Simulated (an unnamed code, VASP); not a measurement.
# One calculation of CsI, two programs

The input INCAR:

```
PREC = Accurate
ENCUT = 500
EDIFF = 1E-6
ISMEAR = 0
SIGMA = 0.05
LREAL = F
LASPH = T
NELM = 120
ALGO = Normal
ISIF = 2
LWAVE = F
LCHARG = F
GGA = PE
NBANDS = 15
GGA_COMPAT = F
```

Contents of KPOINTS:

```
Automatic mesh
0
Gamma
  6 6 6
```

File POSCAR:

```
CsI
1.0
    0.0000000000      3.6991594336      3.6991594336
    3.6991594336      0.0000000000      3.6991594336
    3.6991594336      3.6991594336      0.0000000000
Cs I
1 1
Direct
    0.0000000000      0.0000000000      0.0000000000
    0.5000000000      0.5000000000      0.5000000000
```

Input for the unnamed code:

```yaml
crystal:
  lattice:
    - [0.0, 3.6991594336, 3.6991594336]
    - [3.6991594336, 0.0, 3.6991594336]
    - [3.6991594336, 3.6991594336, 0.0]
  atoms:
    - { symbol: Cs, position: [0.0, 0.0, 0.0] }
    - { symbol: I, position: [0.5, 0.5, 0.5] }
basis:
  ecutwfc: 500
  fft_grid_basis: typed
kpoints:
  mp_grid: { grid: [6, 6, 6] }
hamiltonian:
  xc: pbe
  pseudopotentials: { kind: paw }
scf:
  occupations: { method: gaussian, width: 0.05 }
output:
  forces: true
  stress: true
  eigenvalues: true
  bader: true
  write_density: true
  volumetric_format: npy
  elf: true
```

Alike in both runs: task single point; functional PBE; k mesh 6 × 6 × 6; occupations gaussian, width 0.05 eV; no spin polarisation.

|  | VASP | unnamed code |
| --- | --- | --- |
| version | VASP 6.6.1 | unnamed code |
| potentials or method | VASP PAW PBE potentials, release 64 (Cs_sv, I), cutoff 500 eV | scalar-relativistic, plane waves, PAW |
| valence electrons in the cell | 16 | 26 |

The unnamed code gave:

* gap on the k mesh at the Fermi level (eV): 4.26
* pressure (GPa): 2.4

Task: Estimate VASP's values.

Result: gap on the k mesh at the Fermi level (eV): 4.24; pressure (GPa): 2.4.

The functional is the same, so the differences come from potentials, cutoffs and numerics. VASP's potentials hold 16 valence electrons a cell and the unnamed code's 26, so a difference there can come from the potentials and not from the codes.

Neither program's run includes spin-orbit coupling.

Time and hardware:

- unnamed code: 17 s of wall time on 1 thread of an Arm Neoverse N1, started by `dft run input.yaml --threads 1 --pin off --max-ram 2560MiB --backend cpu --events-out ev --progress --plain --runs-dir out`.

Each time is that of a single run on a shared host, so it is rough. A run may also have computed things that aren't shown. The unnamed code was a development build. These times show the scale of the cost.
